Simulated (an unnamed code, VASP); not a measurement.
## Pt: VASP beside the unnamed code

```xyz
2
Lattice="0.0000 2.8246 2.8246 2.8246 0.0000 2.8246 2.8246 2.8246 0.0000" Properties=species:S:1:pos:R:3 pbc="T T T"
Pt    0.7062    0.7062    0.7062
Pt    4.9431    4.9431    4.9431
```

Alike in both runs: task single point; functional LDA; k mesh 10 × 10 × 10; occupations fermi-dirac, width 0.1 eV; non-collinear spin, spin-orbit coupling.

|  | VASP | unnamed code |
| --- | --- | --- |
| version | VASP 6.6.1 | unnamed code |
| potentials or method | VASP PAW LDA potentials, release 64 (Pt), cutoff 520 eV | plane waves (420 eV) with PAW, fully relativistic with spin-orbit coupling |
| valence electrons in the cell | 20 | 36 |

```csv
,VASP,unnamed code,unnamed code less VASP
net moment per atom (μB),0.00,0.00,0.000
```

LDA's correlation is that of Perdew and Zunger in VASP and of Perdew and Wang (1992) in the unnamed code. VASP's potentials hold 20 valence electrons a cell and the unnamed code's 36, so a difference there can come from the potentials and not from the codes.
